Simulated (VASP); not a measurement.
# ZrGeSe3 in VASP: notebook

ZrGeSe3 is run at these levels: PBE+D3(BJ); tasks: single point.

Everything below comes from runs of VASP 6.6.1. Logs are shortened: lines on timing, memory, paths and dates and some standing lists are left out, and cuts for length are marked.

## (1) The cell of the first run

The cell holds a sheet with vacuum, 5 atoms: a = 3.731 Å, b = 3.731 Å, c = 38.094 Å, α = 90.00°, β = 90.00°, γ = 120.00°.

## (2) Single point, PBE+D3(BJ)

INCAR

```
SYSTEM = ZrGeSe3
ALGO = Normal ; DIPOL = 0.5 0.5 0.270
EDIFF = 1E-7 ; ENCUT = 520
GGA = PE ; IDIPOL = 3
ISIF = 2 ; ISMEAR = 0
IVDW = 12 ; LASPH = .TRUE.
LCHARG = .FALSE. ; LDIPOL = .TRUE.
LREAL = .FALSE. ; LWAVE = .FALSE.
NBANDS = 30 ; NELM = 60
PREC = Accurate ; SIGMA = 0.1
```

KPOINTS

```
k-points
0
G
  12 12 1
  0 0 0
```

POSCAR

```
ZrGeSe3
1.0
    3.7310982009      0.0000000000      0.0000000000
   -1.8655491005      3.2312258260      0.0000000000
    0.0000000000      0.0000000000     38.0944430000
Zr Ge Se
1 1 3
Direct
    0.3333333333      0.6666666667      0.3213030000
    0.0000000000      0.0000000000      0.2115530000
    0.3333333333      0.6666666667      0.1746120000
    0.0000000000      0.0000000000      0.3631450000
    0.6666666667      0.3333333333      0.2783370000
```

Potentials or basis: VASP PAW PBE potentials, release 64 (Zr_sv, Ge_d, Se).

On the command line:

```console
cat potpaw_PBE.64/Zr_sv/POTCAR potpaw_PBE.64/Ge_d/POTCAR potpaw_PBE.64/Se/POTCAR > POTCAR
mpirun -np 1 vasp_std > vasp.out
```

OUTCAR:

```text
SYSTEM = ZrGeSe3
   EDIFF = 1E-7
   ENCUT = 520
   GGA = PE
   ISIF = 2
   ISMEAR = 0
   IVDW = 12
   LASPH = .TRUE.
   LREAL = .FALSE.
   NELM = 60
   PREC = Accurate
 IVDW          = 12

 ion  position               nearest neighbor table
   1  0.333  0.667  0.321-   4 2.68   4 2.68   4 2.68   5 2.71   5 2.71   5 2.71
   2  0.000  0.000  0.212-   3 2.57   3 2.57   3 2.57
   3  0.333  0.667  0.175-   2 2.57   2 2.57   2 2.57
   4  0.000  0.000  0.363-   1 2.68   1 2.68   1 2.68
   5  0.667  0.333  0.278-   1 2.71   1 2.71   1 2.71

  LATTYP: Found a hexagonal cell.
 ALAT       =     3.7310982009
 C/A-ratio  =    10.2099813376

  Lattice vectors:

 A1 = (   3.7310982009,   0.0000000000,   0.0000000000)
 A2 = (  -1.8655491005,   3.2312258260,   0.0000000000)
 A3 = (   0.0000000000,   0.0000000000,  38.0944430000)

Analysis of symmetry for initial positions (statically):
=====================================================================
 Subroutine PRICEL returns:
 Original cell was already a primitive cell.

 Routine SETGRP: Setting up the symmetry group for a
 hexagonal supercell.

 Subroutine GETGRP returns: Found  6 space group operations
 (whereof  6 operations were pure point group operations)
 out of a pool of 24 trial point group operations.

The static configuration has the point symmetry C_3v.

Analysis of symmetry for dynamics (positions and initial velocities):
=====================================================================
 Subroutine PRICEL returns:
 Original cell was already a primitive cell.

 Routine SETGRP: Setting up the symmetry group for a
 hexagonal supercell.

 Subroutine GETGRP returns: Found  6 space group operations
 (whereof  6 operations were pure point group operations)
 out of a pool of 24 trial point group operations.

The dynamic configuration has the point symmetry C_3v.

 Subroutine INISYM returns: Found  6 space group operations
 (whereof  6 operations are pure point group operations),
 and found     1 'primitive' translations

----------------------------------------------------------------------------------------

                                     Primitive cell

  volume of cell :     459.2674

  direct lattice vectors                    reciprocal lattice vectors
     3.731098201  0.000000000  0.000000000     0.268017604  0.154740036  0.000000000
    -1.865549101  3.231225826  0.000000000     0.000000000  0.309480072  0.000000000
[... 93 lines left out ...]
   POTIM  = 0.5000    time-step for ionic-motion
   TEBEG  =    0.0;   TEEND  =   0.0 temperature during run
   PSTRESS=    0.0 pullay stress
   NELECT =      44.0000    total number of electrons
   NUPDOWN=      -1.0000    fix difference up-down
   EMIN   =  10.00;   EMAX   =-10.00  energy-range for DOS
   EFERMI =   0.00;   METHOD = LEGACY
   ISMEAR =     0;   SIGMA  =   0.10  broadening in eV -4-tet -1-fermi 0-gaus
   EFERMI_NEDOS =   21; number of points for ismear=-14 and -15
   IALGO  =     38    algorithm
   IMIX   =      4    mixing-type and parameters
     AMIX     =   0.40;   BMIX     =  1.00
     AMIX_MAG =   1.60;   BMIX_MAG =  1.00
  volume/ion in A,a.u.               =      91.85       619.86
  Fermi-wavevector in a.u.,A,eV,Ry     =   0.749095  1.415585  7.634828  0.561144
  Thomas-Fermi vector in A             =   1.845536
   LORBIT       =      0    0 simple, 1 ext, 2 COOP (PROOUT), +10 PAW based schemes
   GGA     = PE    functional components
   LHFCALC =     F    Hartree Fock is set to
   AEXX    =    0.0000 exact exchange contribution
   IVDW    =    12    specifies the selected vdW correction
   LEPSILON=     F    determine dielectric tensor
   LRPA    =     F    only Hartree local field effects (RPA)
 non-spin polarized calculation
 Gauss-broadening in eV      SIGMA  =   0.10
  energy-cutoff  :      520.00
  volume of cell :      459.27
 maximum number of plane-waves:     12413
 NGX is ok and might be reduce to    28
   NGX = 13   NGY = 13   NGZ =141

 dipolmoment           0.000000      0.000000      0.016822 electrons x Angstroem

 number of electron      44.0000009 magnetization

 dipolmoment           0.000000      0.000000     -0.011294 electrons x Angstroem

 Free energy of the ion-electron system (eV)
  ---------------------------------------------------
  ext. energy  EPLUGINS =         0.00000000
  ---------------------------------------------------
  free energy    TOTEN  =       -27.99838101 eV

  energy without entropy =      -27.98943607  energy(sigma->0) =      -27.99390854

 E-fermi :  -2.6161     XC(G=0):  -2.8635

 val. band max:       -2.6225825228   @ k =   0.0833  -0.0000   0.0000
 cond. band min:      -2.4603697114   @ k =   0.3333  -0.0000   0.0000
 fundamental gap:      0.1622128114
 Fermi energy:        -2.6160947520

 k-point     1 :       0.0000    0.0000    0.0000
  band No.  band energies     occupation
      1     -52.2983      2.00000
      2     -30.3513      2.00000
      3     -30.2424      2.00000
      4     -30.2424      2.00000
      5     -27.0087      2.00000
      6     -27.0087      2.00000
[... 616 lines left out ...]
     29       1.6328      0.00000
     30       2.7272      0.00000

------------------------ aborting loop because EDIFF is reached ----------------------------------------

 vacuum level on the upper side and lower side of the slab       (xc-potential included)        -0.090         0.077

 Edisp (eV)   -1.54379

 E8    (eV) :    -0.7111

  FORCE on cell =-STRESS in cart. coord.  units (eV):
  Direction    XX          YY          ZZ          XY          YZ          ZX
  --------------------------------------------------------------------------------------
  -------------------------------------------------------------------------------------
  Total       0.06212     0.06212     0.07231    -0.00000     0.00000     0.00000
  in kB       0.21671     0.21671     0.25226    -0.00000     0.00000     0.00000
  external pressure =        0.23 kB  Pullay stress =        0.00 kB

 VOLUME and BASIS-vectors are now :
 -----------------------------------------------------------------------------
  energy-cutoff  :      520.00
  volume of cell :      459.27
      direct lattice vectors                 reciprocal lattice vectors
     3.731098201  0.000000000  0.000000000     0.268017604  0.154740036  0.000000000
    -1.865549101  3.231225826  0.000000000     0.000000000  0.309480072  0.000000000
     0.000000000  0.000000000 38.094443000     0.000000000  0.000000000  0.026250548

 POSITION                                       TOTAL-FORCE (eV/Angst)
 -----------------------------------------------------------------------------------
     -0.00000      2.15415     12.23986        -0.000000      0.000000      0.000852
      0.00000      0.00000      8.05899         0.000000      0.000000      0.026089
     -0.00000      2.15415      6.65175         0.000000     -0.000000     -0.025983
      0.00000      0.00000     13.83381         0.000000     -0.000000      0.017888
      1.86555      1.07708     10.60309         0.000000     -0.000000     -0.018846
 -----------------------------------------------------------------------------------
    total drift:                                0.000001     -0.000000     -0.001429

  FREE ENERGIE OF THE ION-ELECTRON SYSTEM (eV)
  ---------------------------------------------------
  free  energy   TOTEN  =       -29.5421660660 eV

  energy  without entropy=      -29.5332211201  energy(sigma->0) =      -29.53769359

 vacuum level on the upper side and lower side of the slab         2.516         2.685
```

Wall time 5.9 min (1 thread of Intel Xeon 6975P-C (Granite Rapids), shared host); peak memory 0.66 GiB.

Results:

```
Free energy                : -29.5422 eV
Largest force              : 0.026 eV/Å
Band gap on the k mesh     : zero (bands 22 and 23 overlap by 0.06 eV)
Dispersion energy per atom : -0.309 eV
```

Forces on the atoms (eV/Å):
```
Zr   0.000  0.000  0.001
Ge   0.000  0.000  0.026
Se   0.000  0.000 -0.026
Se   0.000  0.000  0.018
Se   0.000  0.000 -0.019
```

## (3) Single point, PBE+D3(BJ)

INCAR

```
SYSTEM = ZrGeSe3
PREC     = Accurate       ! precision mode
ENCUT    = 520            ! plane-wave cutoff, eV
EDIFF    = 1E-6           ! SCF threshold, eV
ISMEAR   = 0              ! smearing method
SIGMA    = 0.1            ! smearing width, eV
LREAL    = .False.        ! projectors in reciprocal space
LASPH    = .True.         ! aspherical terms in the spheres
NELM     = 100            ! most SCF steps
ALGO     = Normal         ! electronic algorithm
ISIF     = 2              ! what is computed and relaxed
LWAVE    = .False.        ! write WAVECAR
LCHARG   = .True.         ! write CHGCAR
LDIPOL   = .True.       
IDIPOL   = 3            
DIPOL    = 0.5 0.5 0.270
GGA      = PE             ! functional
IVDW     = 12             ! dispersion correction
LELF     = .True.         ! ELF
LVHAR    = .True.       
LVACPOTAV= .True.       
NBANDS   = 30             ! bands
```

KPOINTS

```
Automatic mesh
0
Gamma
  12 12 1
  0 0 0
```

POSCAR

```
ZrGeSe3
1.0
    3.7310980000      0.0000000000      0.0000000000
   -1.8655490000      3.2312260000      0.0000000000
    0.0000000000      0.0000000000     38.0944430000
Zr Ge Se
1 1 3
Direct
    0.3333330000      0.6666670000      0.3213030000
    0.0000000000      0.0000000000      0.2115530000
    0.3333330000      0.6666670000      0.1746120000
    0.0000000000      0.0000000000      0.3631450000
    0.6666670000      0.3333330000      0.2783370000
```

Potentials or basis: VASP PAW PBE potentials, release 64 (Zr_sv, Ge_d, Se).

On the command line:

```console
cat potpaw_PBE.64/Zr_sv/POTCAR potpaw_PBE.64/Ge_d/POTCAR potpaw_PBE.64/Se/POTCAR > POTCAR
mpirun -np 1 vasp_std > vasp.out
```

Wall time 5.6 min (1 thread of Intel Xeon 6975P-C (Granite Rapids), shared host); peak memory 0.65 GiB.

The run converged. Its results:

| Property | Result |
| --- | --- |
| Free energy | -29.5422 eV |
| Largest force | 0.026 eV/Å |
| Band gap on the k mesh | zero (bands 22 and 23 overlap by 0.06 eV) |
| Dispersion energy per atom | -0.309 eV |
| Work function of the upper face | 5.14 eV |
| Work function of the lower face | 5.31 eV |

Forces in eV/Å, atoms in the order of the input:
```
Zr   0.000  0.000  0.001
Ge   0.000  0.000  0.026
Se   0.000  0.000 -0.026
Se   0.000  0.000  0.018
Se   0.000  0.000 -0.019
```

Levels at points of the mesh, in eV from the Fermi level:
```tsv
k point	band 20	band 21	band 22	band 23	band 24	band 25
(0.00, 0.00, 0.00)	-0.45	-0.45	-0.19	0.80	0.80	1.18
(0.50, 0.00, 0.00)	-2.35	-1.48	-1.22	-0.07	2.04	2.41
```

[end of part 1 of 2]
